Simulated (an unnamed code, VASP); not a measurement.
## Sc: VASP beside the unnamed code

INCAR

```
SYSTEM = Sc
ALGO = Fast
EDIFF = 1E-6
ENCUT = 520
GGA = PS
ISIF = 2
ISMEAR = 0
LASPH = .True.
LCHARG = .True.
LELF = .True.
LREAL = .False.
LVHAR = .True.
LWAVE = .False.
NBANDS = 12
NELM = 100
PREC = Accurate
SIGMA = 0.15
```

The input KPOINTS:

```
k-points
0
Gamma
  18 18 18
  0 0 0
```

File POSCAR:

```
Sc
1.0
    0.0000000000      2.3045575000      2.3045575000
    2.3045575000      0.0000000000      2.3045575000
    2.3045575000      2.3045575000      0.0000000000
Sc
1
Direct
    0.0000000000      0.0000000000      0.0000000000
```

Input for the unnamed code:

```yaml
crystal:
  lattice:
    - [0.0, 2.3045575, 2.3045575]
    - [2.3045575, 0.0, 2.3045575]
    - [2.3045575, 2.3045575, 0.0]
  atoms:
    - { symbol: Sc, position: [0.0, 0.0, 0.0] }
basis:
  ecutwfc: 420
kpoints:
  mp_grid: { grid: [18, 18, 18] }
hamiltonian:
  xc: pbesol
scf:
  occupations: { method: gaussian, width: 0.15 }
output:
  forces: true
  stress: true
  eigenvalues: true
```

Change from the starting cell: strain +0.015 along x and y, +0.015 along z, atoms carried along.

Alike in both runs: task single point; functional PBEsol; k mesh 18 × 18 × 18; occupations gaussian, width 0.15 eV; no spin polarisation.

```csv
,VASP,unnamed code
version,VASP 6.6.1,unnamed code
potentials or method,"VASP PAW PBE potentials, release 64 (Sc_sv)","scalar-relativistic, plane waves, PAW"
plane-wave cutoff (eV),520,420
valence electrons in the cell,11,11
```

The unnamed code gave:

* gap on the k mesh at the Fermi level (eV): none
* pressure (GPa): -1.8

Task: Estimate VASP's values.

Result: gap on the k mesh at the Fermi level (eV): none; pressure (GPa): -1.9.

VASP's potentials were made for PBE, not for PBEsol. A gap of «none» marks a metal or a gap that the smearing closes. The functional is the same, so the differences come from potentials, cutoffs and numerics.

Run times:

|  | VASP | unnamed code |
| --- | --- | --- |
| wall time | not given | 2.6 s |
| run on | 1 core | 1 thread |
| processor | Intel Xeon 8259CL | Arm Neoverse V1 |
| launch command | `mpirun -np 1 vasp_std > vasp.out` | `dft run input.yaml --threads 1 --pin off --max-ram 2560MiB --backend cpu --events-out ev --progress --plain --runs-dir out` |

Each run was timed once on a shared host, so it is rough. A time includes anything else that the run computed. The unnamed code was a development build. These times show the scale of the cost.
